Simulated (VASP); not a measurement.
Li2O, 3 atoms in the cell. Symmetry: I4mm, No. 107, tetragonal system. Conventional cell: a = 3.257 Å, b = 3.257 Å, c = 4.606 Å, α = 90.00°, β = 90.00°, γ = 90.00°. Within 2.6 Å of Li (site symmetry 2mm) lie 4 O at 1.97 to 2.02 Å and 6 Li at 2.30 Å. O (site symmetry 4mm) has 8 Li at 1.97 to 2.02 Å within 2.6 Å. 

- Program: VASP 6.6.1
- Task: single point
- Functional: LDA
- Potentials or basis: VASP PAW LDA potentials, release 64 (Li_sv, O)
- Cutoff: 750 eV
- k mesh: 10 × 10 × 10
- Occupations: gaussian, width 0.05 eV
- Spin: no spin polarisation
- Dipole correction: no
- Further INCAR settings: ALGO = Normal; EDIFF = 1e-06; NBANDS = 13

Potentials or basis: VASP PAW LDA potentials, release 64 (Li_sv, O).

Run with:

```sh
$ cat potpaw_LDA.64/Li_sv/POTCAR potpaw_LDA.64/O/POTCAR > POTCAR
$ mpirun -np 1 vasp_std > vasp.out
```

Hardware: 1 thread of Intel(R) Xeon(R) Platinum 8375C CPU @ 2.90GHz (Ice Lake), on a shared host.

**Question.** Estimate the wall time of this run.

**Answer.** Wall time 43 s on 1 thread of Intel(R) Xeon(R) Platinum 8375C CPU @ 2.90GHz (Ice Lake), with other jobs on the host, peak memory 0.17 GiB. Counts: scf iterations 12, k points 102.
